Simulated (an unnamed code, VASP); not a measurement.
**Two plane-wave programs on Zn2Pb**

INCAR

```
PREC     = Accurate       # precision mode
ENCUT    = 600            # plane-wave cutoff, eV
EDIFF    = 1E-6           # SCF threshold, eV
ISMEAR   = 0              # smearing method
SIGMA    = 0.1            # smearing width, eV
LREAL    = F              # projectors in reciprocal space
LASPH    = T              # aspherical terms in the spheres
NELM     = 80             # most SCF steps
ALGO     = Normal         # electronic algorithm
ISIF     = 3              # what is computed and relaxed
LWAVE    = F              # write WAVECAR
LCHARG   = F              # write CHGCAR
GGA      = PE             # functional
IBRION   = 2              # ionic algorithm
NSW      = 90             # ionic steps
EDIFFG   = -0.04          # ionic threshold
```

File KPOINTS:

```
Automatic mesh
0
Gamma
  6 6 2
```

POSCAR

```
Zn2Pb
1.0
    3.0664113900      0.0000000000      0.0000000000
   -1.5332056900      2.6555901600      0.0000000000
    0.0000000000      0.0000000000     14.8986148000
Zn Pb
4 2
Direct
    0.0000000000      0.0000000000      0.7128624800
    0.0000000000      0.0000000000      0.2871375200
    0.3333333300      0.6666666700      0.4290458400
    0.6666666700      0.3333333300      0.5709541600
    0.3333333300      0.6666666700      0.8924930500
    0.6666666700      0.3333333300      0.1075069500
```

Input for the unnamed code:

```yaml
crystal:
  lattice:
    - [3.06641139, 0.0, 0.0]
    - [-1.53320569, 2.65559016, 0.0]
    - [0.0, 0.0, 14.8986148]
  atoms:
    - { symbol: Zn, position: [0.0, 0.0, 0.71286248] }
    - { symbol: Zn, position: [0.0, 0.0, 0.28713752] }
    - { symbol: Zn, position: [0.33333333, 0.66666667, 0.42904584] }
    - { symbol: Zn, position: [0.66666667, 0.33333333, 0.57095416] }
    - { symbol: Pb, position: [0.33333333, 0.66666667, 0.89249305] }
    - { symbol: Pb, position: [0.66666667, 0.33333333, 0.10750695] }
basis:
  ecutwfc: 420
kpoints:
  mp_grid: { grid: [6, 6, 2] }
hamiltonian:
  xc: pbe
scf:
  occupations: { method: gaussian, width: 0.1 }
  lower_state_search: "off"
output:
  forces: true
  stress: true
  eigenvalues: true
relax:
  adjacent_minimum: "off"
  f_tol: 0.04
  max_steps: 70
  cell: { stress_tol: 0.4 }
```

Alike in both runs: task relaxation of cell and atoms; functional PBE; k mesh 6 × 6 × 2; occupations gaussian, width 0.1 eV; no spin polarisation.

|  | VASP | unnamed code |
| --- | --- | --- |
| version | VASP 6.6.1 | unnamed code |
| potentials or method | VASP PAW PBE potentials, release 64 (Zn, Pb_d) | scalar-relativistic, plane waves, PAW |
| plane-wave cutoff (eV) | 600 | 420 |
| valence electrons in the cell | 76 | 76 |

```tsv
	VASP	unnamed code	unnamed code less VASP
gap on the k mesh at the Fermi level, each at its own relaxed structure (eV)	none	none	-
relaxed volume (Å³/atom)	22.31	22.06	-0.259
relaxed length of the cell vector where the two differ most in proportion (Å)	14.027	14.653	+0.6257
```

A gap of «none» marks a metal or a gap that the smearing closes.

The k mesh is coarse, so the values compare programs but aren't converged. Spin-orbit coupling is off throughout.

How long it took:

|  | unnamed code | VASP |
| --- | --- | --- |
| wall time | 60 s | not given |
| run on | 1 thread | 1 core |
| processor | Arm Neoverse N1 | AMD EPYC 9R45 (Zen 5) |
| launch command | `dft run input.yaml --threads 1 --pin off --max-ram 2560MiB --backend cpu --events-out ev --progress --plain --runs-dir out` | `mpirun -np 1 vasp_std > vasp.out` |

Each run was timed once on a shared host, so it is rough. The unnamed code's time covers its whole relaxation, of 5 steps. The unnamed code was a development build. These times show the scale of the cost.
